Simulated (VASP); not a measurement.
# YCuF4 (I-4) in VASP: further runs

YCuF4 is run at these levels: PBEsol, r2SCAN+rVV10; tasks: single point.

Everything below comes from runs of VASP 6.6.1. Logs are shortened: lines on timing, memory, paths and dates and some standing lists are left out, and cuts for length are marked.

## 1. The cell of the first run

Symmetry: I-4, No. 82, tetragonal system. Conventional cell: a = 5.365 Å, b = 5.365 Å, c = 5.119 Å, α = 90.00°, β = 90.00°, γ = 90.00°. Within 3.1 Å of Y (site symmetry -4) lie 8 F at 2.31 to 2.35 Å and 4 Cu at 2.97 Å. Cu (site symmetry -4) has 4 F at 2.01 Å within 2.7 Å. F (site symmetry 1) has 2 Cu at 2.01 to 2.89 Å and 2 Y at 2.31 to 2.35 Å and 8 F at 2.61 to 2.99 Å within 3.0 Å.

## 2. Single point, PBEsol

The input, INCAR:

```
PREC = Accurate ; ENCUT = 600
EDIFF = 1E-6 ; ISMEAR = -1
SIGMA = 0.03 ; LREAL = False
LASPH = True ; NELM = 120
ALGO = Normal ; ISIF = 2
LWAVE = False ; LCHARG = True
GGA = PS ; LELF = True
LVHAR = True ; NBANDS = 34
GGA_COMPAT = False
```

The input, KPOINTS:

```
regular mesh
0
Gamma
  6 6 6
```

The input, POSCAR:

```
YCuF4
1.0
   -2.6827450130      2.6827450130      2.5592649557
    2.6827450130     -2.6827450130      2.5592649557
    2.6827450130      2.6827450130     -2.5592649557
Y Cu F
1 1 4
Direct
    0.0000000000      0.0000000000      0.0000000000
    0.7500000000      0.2500000000      0.5000000000
    0.1088958353      0.5424149564      1.0173702471
    0.5250447093      0.0915255882     -0.0173702471
    0.9084744118      0.8911041647      0.4335191211
    0.4575850436      0.4749552907      0.5664808789
```

Potentials or basis: VASP PAW PBE potentials, release 64 (Y_sv, Cu, F).

The run is started by

```sh
$ cat potpaw_PBE.64/Y_sv/POTCAR potpaw_PBE.64/Cu/POTCAR potpaw_PBE.64/F/POTCAR > POTCAR
$ mpirun -np 1 vasp_std > vasp.out
```

OUTCAR:

```text
PREC = Accurate
   ENCUT = 600
   EDIFF = 1E-6
   ISMEAR = -1
   LREAL = False
   LASPH = True
   NELM = 120
   ISIF = 2
   GGA = PS

 ion  position               nearest neighbor table
   1  0.000  0.000  0.000-   4 2.31   5 2.31   6 2.31   3 2.31   3 2.35   6 2.35   4 2.35   5 2.35
                             2 2.97   2 2.97   2 2.97   2 2.97
   2  0.750  0.250  0.500-   3 2.01   5 2.01   4 2.01   6 2.01   1 2.97   1 2.97   1 2.97   1 2.97

   3  0.109  0.542  0.017-   2 2.01   1 2.31   1 2.35
   4  0.525  0.092  0.983-   2 2.01   1 2.31   1 2.35
   5  0.908  0.891  0.434-   2 2.01   1 2.31   1 2.35
   6  0.458  0.475  0.566-   2 2.01   1 2.31   1 2.35

  LATTYP: Found a body centered tetragonal cell.
 ALAT       =     5.3654900260
 C/A-ratio  =     0.9539724958

  Lattice vectors:

 A1 = (  -2.6827450130,   2.6827450130,   2.5592649557)
 A2 = (   2.6827450130,  -2.6827450130,   2.5592649557)
 A3 = (   2.6827450130,   2.6827450130,  -2.5592649557)

Analysis of symmetry for initial positions (statically):
=====================================================================
 Subroutine PRICEL returns:
 Original cell was already a primitive cell.

 Routine SETGRP: Setting up the symmetry group for a
 body centered tetragonal supercell.

 Subroutine GETGRP returns: Found  4 space group operations
 (whereof  4 operations were pure point group operations)
 out of a pool of 16 trial point group operations.

The static configuration has the point symmetry S_4 .

Analysis of symmetry for dynamics (positions and initial velocities):
=====================================================================
 Subroutine PRICEL returns:
 Original cell was already a primitive cell.

 Routine SETGRP: Setting up the symmetry group for a
 body centered tetragonal supercell.

 Subroutine GETGRP returns: Found  4 space group operations
 (whereof  4 operations were pure point group operations)
 out of a pool of 16 trial point group operations.

The dynamic configuration has the point symmetry S_4 .

 Subroutine INISYM returns: Found  4 space group operations
 (whereof  4 operations are pure point group operations),
 and found     1 'primitive' translations

----------------------------------------------------------------------------------------

                                     Primitive cell

[... 93 lines left out ...]
   LNONCOLLINEAR =      F non collinear calculations
   LSORBIT =      F    spin-orbit coupling
   LASPH  =      T    aspherical Exc in radial PAW
   ENCUT  =  600.0 eV  44.10 Ry    6.64 a.u.   9.14  9.14  9.14*2*pi/ulx,y,z
   NELM   =    120;   NELMIN=  2; NELMDL= -5     # of ELM steps
   EDIFF  = 0.1E-05   stopping-criterion for ELM
   LREAL  =      F    real-space projection
   EDIFFG = 0.1E-04   stopping-criterion for IOM
   NSW    =      0    number of steps for IOM
   IBRION =     -1    ionic relax: 0-MD 1-quasi-New 2-CG
   NFREE  =      0    steps in history (QN), initial steepest desc. (CG)
   ISIF   =      2    stress and relaxation
   ISYM   =      2    0-nonsym 1-usesym 2-fastsym
   POTIM  = 0.5000    time-step for ionic-motion
   TEBEG  =    0.0;   TEEND  =   0.0 temperature during run
   PSTRESS=    0.0 pullay stress
   NELECT =      50.0000    total number of electrons
   NUPDOWN=      -1.0000    fix difference up-down
   EMIN   =  10.00;   EMAX   =-10.00  energy-range for DOS
   EFERMI =   0.00;   METHOD = LEGACY
   ISMEAR =    -1;   SIGMA  =   0.03  broadening in eV -4-tet -1-fermi 0-gaus
   EFERMI_NEDOS =   21; number of points for ismear=-14 and -15
   IALGO  =     38    algorithm
   IMIX   =      4    mixing-type and parameters
     AMIX     =   0.40;   BMIX     =  1.00
     AMIX_MAG =   1.60;   BMIX_MAG =  1.00
  volume/ion in A,a.u.               =      12.28        82.87
  Fermi-wavevector in a.u.,A,eV,Ry     =   1.438644  2.718644 28.159951  2.069698
  Thomas-Fermi vector in A             =   2.557588
   LORBIT       =      0    0 simple, 1 ext, 2 COOP (PROOUT), +10 PAW based schemes
   GGA     = PS    functional components
   LHFCALC =     F    Hartree Fock is set to
   AEXX    =    0.0000 exact exchange contribution
   IVDW    =     0    specifies the selected vdW correction
   LEPSILON=     F    determine dielectric tensor
   LRPA    =     F    only Hartree local field effects (RPA)
 non-spin polarized calculation
  energy-cutoff  :      600.00
  volume of cell :       73.68
 maximum number of plane-waves:      2473
 NGX is ok and might be reduce to    40
   NGX = 19   NGY = 19   NGZ = 19

 number of electron      49.9999999 magnetization

 Free energy of the ion-electron system (eV)
  ---------------------------------------------------
  ext. energy  EPLUGINS =         0.00000000
  ---------------------------------------------------
  free energy    TOTEN  =       -35.98401154 eV

  energy without entropy =      -35.98401154  energy(sigma->0) =      -35.98401154

 E-fermi :   4.3029     XC(G=0): -10.7327

 val. band max:        3.6654514150   @ k =   0.5000   0.5000   0.5000
 cond. band min:       4.9036567414   @ k =   0.0000   0.0000   0.0000
 fundamental gap:      1.2382053264
 Fermi energy:         4.3029410913

 k-point     1 :       0.0000    0.0000    0.0000
  band No.  band energies     occupation
      1     -39.5186      2.00000
      2     -21.0174      2.00000
      3     -20.6439      2.00000
      4     -20.3492      2.00000
      5     -20.3492      2.00000
      6     -19.5889      2.00000
[... 877 lines left out ...]
     33      12.7491      0.00000
     34      13.4667      0.00000

 [... further k-points ...]
[... 5 lines left out ...]
  --------------------------------------------------------------------------------------
  -------------------------------------------------------------------------------------
  Total        0.0467381      0.0467381     -0.1713306      0.0000004     -0.0000000      0.0000000
  in kB        1.0163610      1.0163610     -3.7257305      0.0000080     -0.0000000      0.0000000
  external PRESSURE =      -0.5643362 kB  Pullay stress =       0.0000000 kB

 VOLUME and BASIS-vectors are now :
 -----------------------------------------------------------------------------
  energy-cutoff  :      600.00
  volume of cell :       73.68
      direct lattice vectors                 reciprocal lattice vectors
    -2.682745013  2.682745013  2.559264956     0.000000000  0.186376267  0.195368596
     2.682745013 -2.682745013  2.559264956     0.186376267  0.000000000  0.195368596
     2.682745013  2.682745013 -2.559264956     0.186376267  0.186376267  0.000000000

 POSITION                                       TOTAL-FORCE (eV/Angst)
 -----------------------------------------------------------------------------------
      0.00000      0.00000      0.00000        -0.000000      0.000000      0.000000
      0.00000      2.68275      1.27963        -0.000000      0.000000      0.000000
      1.20962     -1.11642      1.62242         0.026504      0.034485      0.007099
      1.47312      3.79917     -0.93684        -0.026504     -0.034485      0.007099
      1.11642      1.20962      3.49611        -0.034485      0.026504     -0.007099
      1.56632      1.47312      0.93684         0.034485     -0.026504     -0.007099
 -----------------------------------------------------------------------------------
    total drift:                               -0.000000      0.000001      0.000000

  FREE ENERGIE OF THE ION-ELECTRON SYSTEM (eV)
  ---------------------------------------------------
  free  energy   TOTEN  =       -35.9840115364 eV

  energy  without entropy=      -35.9840115364  energy(sigma->0) =      -35.98401154
```

OSZICAR:

```text
N       E                     dE             d eps       ncg     rms          rms(c)
DAV:   1     0.595333060313E+03    0.59533E+03   -0.27837E+04  2448   0.202E+03
DAV:   2     0.261114366337E+02   -0.56922E+03   -0.52392E+03  2742   0.504E+02
DAV:   3    -0.369507591280E+02   -0.63062E+02   -0.61588E+02  2978   0.169E+02
DAV:   4    -0.395741387717E+02   -0.26234E+01   -0.26083E+01  3848   0.327E+01
DAV:   5    -0.396271411926E+02   -0.53002E-01   -0.52879E-01  3120   0.377E+00    0.286E+01
DAV:   6    -0.364811511728E+02    0.31460E+01   -0.14435E+01  3710   0.440E+01    0.228E+01
DAV:   7    -0.361115289238E+02    0.36962E+00   -0.36379E+00  3224   0.387E+01    0.169E+01
DAV:   8    -0.360343016456E+02    0.77227E-01   -0.13087E+00  3608   0.174E+01    0.595E+00
DAV:   9    -0.359863904415E+02    0.47911E-01   -0.29920E-01  3480   0.921E+00    0.961E-01
DAV:  10    -0.359839345254E+02    0.24559E-02   -0.23450E-02  3448   0.162E+00    0.674E-01
DAV:  11    -0.359840047392E+02   -0.70214E-04   -0.16942E-03  3512   0.446E-01    0.909E-02
DAV:  12    -0.359840352446E+02   -0.30505E-04   -0.58586E-04  3462   0.242E-01    0.967E-02
DAV:  13    -0.359840108621E+02    0.24383E-04   -0.16935E-04  3484   0.135E-01    0.174E-02
DAV:  14    -0.359840115364E+02   -0.67435E-06   -0.74368E-06  3454   0.266E-02
   1 F= -.35984012E+02 E0= -.35984012E+02  d E =-.387096E-10
```

Wall time 2.2 min (1 thread of Oxide Virtual Turin-like, shared host); peak memory 0.29 GiB.

Results:

```
Free energy            : -35.9840 eV
Pressure               : -0.1 GPa
Largest force          : 0.044 eV/Å
Band gap on the k mesh : 1.24 eV (least direct gap 1.59 eV)
```

Forces in eV/Å, atoms in the order of the input:
```
Y    0.000  0.000  0.000
Cu   0.000  0.000  0.000
F    0.027  0.034  0.007
F   -0.027 -0.034  0.007
F   -0.034  0.027 -0.007
F    0.034 -0.027 -0.007
```

Caveat: the PAW data sets were made with another functional, which shifts forces and pressure a little. A k mesh can miss the band edges.

## 3. Single point, r2SCAN+rVV10

This run uses another cell than the first one, of 12.16 Å³/atom.

The input, POSCAR:

```
YCuF4
1.0
   -2.6816097077      2.6816097077      2.5355149805
    2.6816097077     -2.6816097077      2.5355149805
    2.6816097077      2.6816097077     -2.5355149805
Y Cu F
1 1 4
Direct
    0.0000000000      0.0000000000      0.0000000000
    0.7500000000      0.2500000000      0.5000000000
    0.1164214860      0.5459030576      1.0187537422
    0.5271493153      0.0976677437     -0.0187537422
    0.9023322563      0.8835785140      0.4294815716
    0.4540969424      0.4728506847      0.5705184284
```

The input, INCAR.step1:

```
PREC     = Accurate       # precision mode
ENCUT    = 660            # plane-wave cutoff, eV
ISMEAR   = -1             # smearing method
SIGMA    = 0.03           # smearing width, eV
LREAL    = F              # projectors in reciprocal space
LASPH    = T              # aspherical terms in the spheres
NELM     = 120            # most SCF steps
NBANDS   = 34             # bands
GGA      = PE             # functional
ALGO     = Normal         # electronic algorithm
EDIFF    = 1E-5           # SCF threshold, eV
LWAVE    = T              # write WAVECAR
LCHARG   = F              # write CHGCAR
GGA_COMPAT= F
```

The input, INCAR.step2:

```
PREC     = Accurate       # precision mode
ENCUT    = 660            # plane-wave cutoff, eV
EDIFF    = 1E-6           # SCF threshold, eV
ISMEAR   = -1             # smearing method
SIGMA    = 0.03           # smearing width, eV
LREAL    = F              # projectors in reciprocal space
LASPH    = T              # aspherical terms in the spheres
NELM     = 120            # most SCF steps
ALGO     = Normal         # electronic algorithm
ISIF     = 2              # what is computed and relaxed
LWAVE    = F              # write WAVECAR
LCHARG   = F              # write CHGCAR
METAGGA  = R2SCAN         # meta-GGA
LMIXTAU  = T            
LUSE_VDW = T            
IVDW_NL  = 2            
BPARAM   = 11.95        
CPARAM   = 0.0093       
NBANDS   = 34             # bands
ISTART   = 1            
GGA_COMPAT= F
```

KPOINTS is that of step 2.

Potentials or basis: VASP PAW PBE potentials, release 64 (Y_sv, Cu, F).

The run is started by

```sh
$ cat potpaw_PBE.64/Y_sv/POTCAR potpaw_PBE.64/Cu/POTCAR potpaw_PBE.64/F/POTCAR > POTCAR
$ cp INCAR.step1 INCAR
$ mpirun -np 1 vasp_std > vasp.out
$ cp INCAR.step2 INCAR
$ mpirun -np 1 vasp_std > vasp.out
```

Wall time 12 min (1 thread of Oxide Virtual Turin-like, shared host); peak memory 0.54 GiB.

It converged, with:

```yaml
Free_energy: -60.7289 eV
Pressure: 0.0 GPa
Largest_force: 0.045 eV/Å
Band_gap_on_the_k_mesh: 1.72 eV (least direct gap 2.07 eV)
```

Forces in eV/Å, atoms in the order of the input:
```
Y    0.000  0.000  0.000
Cu   0.000  0.000  0.000
F    0.024  0.035  0.013
F   -0.024 -0.035  0.013
F   -0.035  0.024 -0.013
F    0.035 -0.024 -0.013
```

Stress tensor (GPa, compression positive):
```
 0.19  0.00  0.00
 0.00  0.19  0.00
 0.00  0.00 -0.32
```

Levels at points of the mesh, in eV from the valence-band top:
```csv
k point,band 23,band 24,band 25,band 26,band 27,band 28
"(0.00, 0.00, 0.00)",-1.28,-1.28,-0.35,1.72,2.50,4.13
"(0.50, 0.00, 0.00)",-1.28,-1.16,-0.13,3.08,4.07,4.37
"(0.50, 0.50, 0.00)",-1.29,-1.10,-0.22,3.67,3.94,4.14
"(0.50, 0.50, 0.50)",-1.37,-1.15,0.00,3.51,3.93,6.09
```

Caveat: the PAW data sets were made with another functional, which shifts forces and pressure a little. A k mesh can miss the band edges.

[end of part 1 of 2]
